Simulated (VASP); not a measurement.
Input of a VASP 6.6.1 run:

POSCAR

```
PbF2
1.0
    5.5999831736      0.0000000000      0.0000000000
    0.0000000000      2.7999980605      3.1126188749
    0.0000000000     -2.7999980605      3.1126188749
Pb F
2 4
Direct
    0.5000000000      0.9699092191      0.9699092191
    0.0000000000      0.4699092191      0.4699092191
    0.7500000000      0.9699218905      0.4699218904
    0.2500000000      0.4699218904      0.9699218905
    0.7500000000      0.4699218904      0.9699218905
    0.2500000000      0.9699218905      0.4699218904
```

INCAR.step1

```
PREC = Accurate
ENCUT = 520
ISMEAR = 0
SIGMA = 0.01
LREAL = False
LASPH = True
NELM = 80
NBANDS = 37
GGA = PE
ALGO = Normal
EDIFF = 1E-4
LWAVE = True
LCHARG = False
```

INCAR.step2

```
PREC = Accurate
ENCUT = 520
EDIFF = 1E-7
ISMEAR = 0
SIGMA = 0.01
LREAL = False
LASPH = True
NELM = 80
ALGO = Normal
ISIF = 2
LWAVE = False
LCHARG = False
METAGGA = R2SCAN
LMIXTAU = True
NBANDS = 37
ISTART = 1
```

The input KPOINTS:

```
Automatic mesh
0
Gamma
  4 6 6
```

Potentials or basis: VASP PAW PBE potentials, release 64 (Pb_d, F).

Launch:

```console
$ cat potpaw_PBE.64/Pb_d/POTCAR potpaw_PBE.64/F/POTCAR > POTCAR
$ cp INCAR.step1 INCAR
$ mpirun -np 1 vasp_std > vasp.out
$ cp INCAR.step2 INCAR
$ mpirun -np 1 vasp_std > vasp.out
```

(1) Estimate the band gap on the k mesh.

(2) What does it give for the pressure?

Answers

(1) 4.44 eV.

(2) 5.0 GPa.

Caveat: the cell differs from its parent crystal (epitaxial xy strain -5.0%); the stress differs along the axes, from 1 to 7 GPa; the PAW data sets were made with another functional, which shifts forces and pressure a little; spin-orbit coupling is left out, which moves the levels of the heavy elements.

Timing: the r2SCAN single point behind this (6 atoms in its input) took 3.6 min on one MPI rank of Intel Xeon Platinum 8488C (Sapphire Rapids). The host was shared with other jobs.
